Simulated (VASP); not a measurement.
Write the native input for VASP 6.6.1 that does the following.

```yaml
Task: single point
Functional: PBEsol
Potentials_or_basis: VASP PAW PBE potentials, release 64 (Al, O)
Cutoff: 600 eV
k_mesh: 9 × 9 × 9
Occupations: gaussian, width 0.05 eV
Spin: no spin polarisation
Dipole_correction: no
Further_INCAR_settings: ALGO = Normal; EDIFF = 1e-06; NBANDS = 20
```

The structure of Al2O3 lies in POSCAR:

```
Al2O3
1.0
    1.4551000000      0.8401023767      6.1199333333
   -1.4551000000      0.8401023767      6.1199333333
    0.0000000000     -1.6802047534      6.1199333333
Al O
2 3
Direct
    0.8070662345      0.8070662345      0.8070662345
    0.3067220637      0.3067220637      0.3067220637
    0.9717869623      0.9717869623      0.9717869623
    0.4178883852      0.4178883852      0.4178883852
    0.1935353343      0.1935353343      0.1935353343
```

One way to write it, as run:

INCAR

```
SYSTEM = Al2O3
PREC = Accurate
ENCUT = 600
EDIFF = 1E-6
ISMEAR = 0
SIGMA = 0.05
LREAL = .FALSE.
LASPH = .TRUE.
NELM = 120
ALGO = Normal
ISIF = 2
LWAVE = .FALSE.
LCHARG = .FALSE.
GGA = PS
NBANDS = 20
GGA_COMPAT = .FALSE.
```

KPOINTS

```
regular mesh
0
G
  9 9 9
  0 0 0
```

Potentials or basis: VASP PAW PBE potentials, release 64 (Al, O).

Run with:

```bash
$ cat potpaw_PBE.64/Al/POTCAR potpaw_PBE.64/O/POTCAR > POTCAR
$ mpirun -np 1 vasp_std > vasp.out
```

Results of the run:

```json
{
 "Pressure": "7.6 GPa",
 "Largest force": "0.276 eV/Å",
 "Band gap on the k mesh": "4.46 eV"
}
```

Caveat: the cell stands under pressure; the PAW data sets were made with another functional, which shifts forces and pressure a little; an odd mesh through Γ misses points on the zone boundary, where band edges can lie.

Wall time 11 min on 1 thread of Intel Xeon 8259CL, with other jobs on the host, peak memory 0.4 GiB.
